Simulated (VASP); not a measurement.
# MnS (Rambergite) (P6_3mc) in VASP: further runs, part 2 of 2

VASP 6.6.1.

### Step 4. Single point, PBE

This run uses another cell than the first one, of 15.52 Å³/atom, 0.981 times its volume.

Input file INCAR:

```
ALGO = Normal
EDIFF = 1E-6
ENCUT = 520
GGA = PE
ISIF = 2
ISMEAR = 0
LASPH = T
LCHARG = T
LELF = T
LREAL = F
LVHAR = T
LWAVE = F
NBANDS = 27
NELM = 60
PREC = Accurate
SIGMA = 0.05
```

Input file KPOINTS:

```
k-points
0
Gamma
  10 10 6
```

Input file POSCAR:

```
MnS
1.0
    3.4605806135      0.0000000000      0.0000000000
   -1.7302903067      2.9969507231      0.0000000000
    0.0000000000      0.0000000000      5.9865265010
Mn S
2 2
Direct
    0.3333333333      0.6666666667      0.0096723900
    0.6666666667      0.3333333333      0.5096723900
    0.3333333333      0.6666666667      0.3753276100
    0.6666666667      0.3333333333      0.8753276100
```

Potentials or basis: VASP PAW PBE potentials, release 64 (Mn_pv, S).

Launch:

```
cat potpaw_PBE.64/Mn_pv/POTCAR potpaw_PBE.64/S/POTCAR > POTCAR
mpirun -np 1 vasp_std > vasp.out
```

OUTCAR:

```text
EDIFF = 1E-6
   ENCUT = 520
   GGA = PE
   ISIF = 2
   ISMEAR = 0
   LASPH = T
   LREAL = F
   NELM = 60
   PREC = Accurate

 ion  position               nearest neighbor table
   1  0.333  0.667  0.010-   4 2.15   4 2.15   4 2.15   3 2.19
   2  0.667  0.333  0.510-   3 2.15   3 2.15   3 2.15   4 2.19
   3  0.333  0.667  0.375-   2 2.15   2 2.15   2 2.15   1 2.19
   4  0.667  0.333  0.875-   1 2.15   1 2.15   1 2.15   2 2.19

  LATTYP: Found a hexagonal cell.
 ALAT       =     3.4605806135
 C/A-ratio  =     1.7299196781

  Lattice vectors:

 A1 = (   3.4605806135,   0.0000000000,   0.0000000000)
 A2 = (  -1.7302903067,   2.9969507231,   0.0000000000)
 A3 = (   0.0000000000,   0.0000000000,   5.9865265010)

Analysis of symmetry for initial positions (statically):
=====================================================================
 Subroutine PRICEL returns:
 Original cell was already a primitive cell.

 Routine SETGRP: Setting up the symmetry group for a
 hexagonal supercell.

 Subroutine GETGRP returns: Found 12 space group operations
 (whereof  6 operations were pure point group operations)
 out of a pool of 24 trial point group operations.

The static configuration has the point symmetry C_3v.
 The point group associated with its full space group is C_6v.

Analysis of symmetry for dynamics (positions and initial velocities):
=====================================================================
 Subroutine PRICEL returns:
 Original cell was already a primitive cell.

 Routine SETGRP: Setting up the symmetry group for a
 hexagonal supercell.

 Subroutine GETGRP returns: Found 12 space group operations
 (whereof  6 operations were pure point group operations)
 out of a pool of 24 trial point group operations.

The dynamic configuration has the point symmetry C_3v.
 The point group associated with its full space group is C_6v.

 Subroutine INISYM returns: Found 12 space group operations
 (whereof  6 operations are pure point group operations),
 and found     1 'primitive' translations

----------------------------------------------------------------------------------------

                                     Primitive cell

  volume of cell :      62.0874

  direct lattice vectors                    reciprocal lattice vectors
     3.460580613  0.000000000  0.000000000     0.288968850  0.166836243  0.000000000
    -1.730290307  2.996950723  0.000000000     0.000000000  0.333672487  0.000000000
     0.000000000  0.000000000  5.986526501     0.000000000  0.000000000  0.167041773

  length of vectors
     3.460580613  3.460580613  5.986526501     0.333672487  0.333672487  0.167041773

  position of ions in fractional coordinates (direct lattice)
     0.333333333  0.666666667  0.009672390
     0.666666667  0.333333333  0.509672390
     0.333333333  0.666666667  0.375327610
     0.666666667  0.333333333  0.875327610

  ion indices of the primitive-cell ions
   primitive index   ion index
                 1           1
                 2           2
                 3           3
                 4           4

----------------------------------------------------------------------------------------

 KPOINTS: k-points

Automatic generation of k-mesh.
 Grid dimensions read from file:
 generate k-points for:   10   10    6

 Generating k-lattice:

  Cartesian coordinates                     Fractional coordinates (reciprocal lattice)
     0.028896885  0.016683624  0.000000000     0.100000000 -0.000000000  0.000000000
     0.000000000  0.033367249  0.000000000     0.000000000  0.100000000  0.000000000
     0.000000000  0.000000000  0.027840295     0.000000000  0.000000000  0.166666667

  Length of vectors
     0.033367249  0.033367249  0.027840295

  Shift w.r.t. Gamma in fractional coordinates (k-lattice)
     0.000000000  0.000000000  0.000000000

 Subroutine IBZKPT returns following result:
 ===========================================

 Found     56 irreducible k-points:

 Following reciprocal coordinates:
            Coordinates               Weight
  0.000000  0.000000  0.000000      1.000000
  0.100000 -0.000000  0.000000      6.000000
  0.200000 -0.000000  0.000000      6.000000
  0.300000  0.000000  0.000000      6.000000
  0.400000  0.000000  0.000000      6.000000
  0.500000  0.000000  0.000000      3.000000
[... 16 lines left out ...]
  0.300000  0.100000  0.166667     24.000000
  0.400000  0.100000  0.166667     24.000000
 [... further k-points ...]
   k-points           NKPTS =     56   k-points in BZ     NKDIM =     56   number of bands    NBANDS=     27
   number of dos      NEDOS =    301   number of ions     NIONS =      4
   total plane-waves  NPLWV =  37632
   dimension x,y,z NGX =    28 NGY =   28 NGZ =   48
   dimension x,y,z NGXF=    56 NGYF=   56 NGZF=   96
   ions per type =               2   2
   NGX,Y,Z   is equivalent  to a cutoff of  13.45, 13.45, 13.33 a.u.
   NGXF,Y,Z  is equivalent  to a cutoff of  26.90, 26.90, 26.66 a.u.
 SYSTEM =  unknown system
   PREC   = accura    normal or accurate (medium, high low for compatibility)
   ISTART =      0    job   : 0-new  1-cont  2-samecut
   ICHARG =      2    charge: 1-file 2-atom 10-const
   ISPIN  =      1    spin polarized calculation?
   LNONCOLLINEAR =      F non collinear calculations
   LSORBIT =      F    spin-orbit coupling
   LASPH  =      T    aspherical Exc in radial PAW
   ENCUT  =  520.0 eV  38.22 Ry    6.18 a.u.   6.43  6.43 11.13*2*pi/ulx,y,z
   NELM   =     60;   NELMIN=  2; NELMDL= -5     # of ELM steps
   EDIFF  = 0.1E-05   stopping-criterion for ELM
   LREAL  =      F    real-space projection
   EDIFFG = 0.1E-04   stopping-criterion for IOM
   NSW    =      0    number of steps for IOM
   IBRION =     -1    ionic relax: 0-MD 1-quasi-New 2-CG
   NFREE  =      0    steps in history (QN), initial steepest desc. (CG)
   ISIF   =      2    stress and relaxation
   ISYM   =      2    0-nonsym 1-usesym 2-fastsym
   POTIM  = 0.5000    time-step for ionic-motion
   TEBEG  =    0.0;   TEEND  =   0.0 temperature during run
   PSTRESS=    0.0 pullay stress
   NELECT =      38.0000    total number of electrons
   NUPDOWN=      -1.0000    fix difference up-down
   EMIN   =  10.00;   EMAX   =-10.00  energy-range for DOS
   EFERMI =   0.00;   METHOD = LEGACY
   ISMEAR =     0;   SIGMA  =   0.05  broadening in eV -4-tet -1-fermi 0-gaus
   EFERMI_NEDOS =   21; number of points for ismear=-14 and -15
   IALGO  =     38    algorithm
   IMIX   =      4    mixing-type and parameters
     AMIX     =   0.40;   BMIX     =  1.00
     AMIX_MAG =   1.60;   BMIX_MAG =  1.00
  volume/ion in A,a.u.               =      15.52       104.75
  Fermi-wavevector in a.u.,A,eV,Ry     =   1.389958  2.626639 26.286211  1.931982
  Thomas-Fermi vector in A             =   2.513939
   LORBIT       =      0    0 simple, 1 ext, 2 COOP (PROOUT), +10 PAW based schemes
   GGA     = PE    functional components
   LHFCALC =     F    Hartree Fock is set to
   AEXX    =    0.0000 exact exchange contribution
   IVDW    =     0    specifies the selected vdW correction
   LEPSILON=     F    determine dielectric tensor
   LRPA    =     F    only Hartree local field effects (RPA)
 non-spin polarized calculation
 Gauss-broadening in eV      SIGMA  =   0.05
  energy-cutoff  :      520.00
  volume of cell :       62.09
 maximum number of plane-waves:      1696
 NGX is ok and might be reduce to    28
   NGX = 13   NGY = 13   NGZ = 23

 number of electron      38.0000015 magnetization

 Free energy of the ion-electron system (eV)
  ---------------------------------------------------
  ext. energy  EPLUGINS =         0.00000000
  ---------------------------------------------------
  free energy    TOTEN  =       -27.05358595 eV

  energy without entropy =      -27.04670621  energy(sigma->0) =      -27.05014608

 E-fermi :   7.1354     XC(G=0): -11.1098

 val. band max:        7.1322279189   @ k =   0.4000   0.0000   0.5000
 cond. band min:       7.1415148573   @ k =   0.3000   0.2000   0.3333
 fundamental gap:      0.0092869384
 Fermi energy:         7.1354244328

 k-point     1 :       0.0000    0.0000    0.0000
  band No.  band energies     occupation
      1     -40.6549      2.00000
      2     -40.6358      2.00000
      3     -40.4975      2.00000
      4     -40.4975      2.00000
      5     -40.4949      2.00000
      6     -40.4949      2.00000
[... 19 lines left out ...]
     26      13.0671      0.00000
     27      14.3521      0.00000
[... 667 lines left out ...]
      5     -40.5041      2.00000
      6     -40.5010      2.00000
[... 19 lines left out ...]
     26      13.8011      0.00000
     27      14.3215      0.00000

 [... further k-points ...]
[... 5 lines left out ...]
  --------------------------------------------------------------------------------------
  -------------------------------------------------------------------------------------
  Total        0.0540390      0.0540390      0.0490868      0.0000000      0.0000000      0.0000000
  in kB        1.3944868      1.3944868      1.2666952      0.0000000      0.0000000      0.0000000
  external PRESSURE =       1.3518896 kB  Pullay stress =       0.0000000 kB

 VOLUME and BASIS-vectors are now :
 -----------------------------------------------------------------------------
  energy-cutoff  :      520.00
  volume of cell :       62.09
      direct lattice vectors                 reciprocal lattice vectors
     3.460580613  0.000000000  0.000000000     0.288968850  0.166836243  0.000000000
    -1.730290307  2.996950723  0.000000000     0.000000000  0.333672487  0.000000000
     0.000000000  0.000000000  5.986526501     0.000000000  0.000000000  0.167041773

 POSITION                                       TOTAL-FORCE (eV/Angst)
 -----------------------------------------------------------------------------------
     -0.00000      1.99797      0.05790         0.000000     -0.000000      0.001086
      1.73029      0.99898      3.05117        -0.000000      0.000000      0.001086
     -0.00000      1.99797      2.24691         0.000000     -0.000000     -0.001086
      1.73029      0.99898      5.24017        -0.000000      0.000000     -0.001086
 -----------------------------------------------------------------------------------
    total drift:                               -0.000000     -0.000000      0.000747

  FREE ENERGIE OF THE ION-ELECTRON SYSTEM (eV)
  ---------------------------------------------------
  free  energy   TOTEN  =       -27.0535859547 eV

  energy  without entropy=      -27.0467062140  energy(sigma->0) =      -27.05014608
```

OSZICAR:

```text
N       E                     dE             d eps       ncg     rms          rms(c)
DAV:   1     0.410137113709E+03    0.41014E+03   -0.21530E+04  3048   0.160E+03
DAV:   2     0.101042709101E+01   -0.40913E+03   -0.39444E+03  3038   0.447E+02
DAV:   3    -0.294182914883E+02   -0.30429E+02   -0.29800E+02  3307   0.127E+02
DAV:   4    -0.302464938262E+02   -0.82820E+00   -0.82443E+00  3390   0.213E+01
DAV:   5    -0.302633532127E+02   -0.16859E-01   -0.16853E-01  3514   0.333E+00    0.218E+01
DAV:   6    -0.312280607105E+02   -0.96471E+00   -0.49863E+01  3195   0.669E+01    0.199E+01
DAV:   7    -0.270885416606E+02    0.41395E+01   -0.23045E+01  3201   0.501E+01    0.789E+00
DAV:   8    -0.270723854012E+02    0.16156E-01   -0.13546E+00  3324   0.724E+00    0.173E+00
DAV:   9    -0.270546378662E+02    0.17748E-01   -0.63197E-02  4032   0.181E+00    0.777E-01
DAV:  10    -0.270535121463E+02    0.11257E-02   -0.98864E-03  3267   0.627E-01    0.266E-01
DAV:  11    -0.270535985333E+02   -0.86387E-04   -0.32377E-04  3605   0.119E-01    0.109E-01
DAV:  12    -0.270535853809E+02    0.13152E-04   -0.40358E-05  3279   0.450E-02    0.179E-02
DAV:  13    -0.270535859547E+02   -0.57381E-06   -0.35110E-06  3297   0.162E-02
   1 F= -.27053586E+02 E0= -.27050146E+02  d E =-.687974E-02
```

Wall time 78 s (1 thread of Intel Xeon Platinum 8259CL at 2.50GHz (Skylake/Cascade Lake), shared host); peak memory 0.22 GiB.

Results:

| Property | Result |
| --- | --- |
| Free energy | -27.0536 eV |
| Pressure | 0.1 GPa |
| Band gap on the k mesh | zero (band 19 reaches 8.17 eV, above the bottom of band 20 at 6.92 eV) |

Caveat: the run has no spin polarisation; semilocal functionals often make such compounds metallic where correlation or magnetic order opens a gap, which also shifts bond lengths. Spin polarisation is off, so any magnetic state and its effect on volume and gap are missing.

### Step 5. The runs side by side

```tsv
cell	k mesh	gap on the mesh (eV)	pressure (GPa)
a = 3.480, b = 3.480, c = 6.033 Å, angles 90.0, 90.0, 120.0°, 4 atoms	12 × 12 × 6	none	-2.3
a = 3.510, b = 3.510, c = 6.045 Å, angles 90.0, 90.0, 120.0°, 4 atoms	12 × 12 × 6	none	-4.4
a = 3.461, b = 3.461, c = 5.987 Å, angles 90.0, 90.0, 120.0°, 4 atoms	10 × 10 × 6	none	0.1
```

Alike in all rows: task single point; level PBE; potentials or basis VASP PAW PBE potentials, release 64 (Mn_pv, S); no spin polarisation; cutoff (eV) 520; smearing gaussian 0.05 eV.

Caveats: the run has no spin polarisation; semilocal functionals often make such compounds metallic where correlation or magnetic order opens a gap, which also shifts bond lengths.

Absolute energies hang on the potentials; compare differences alone.
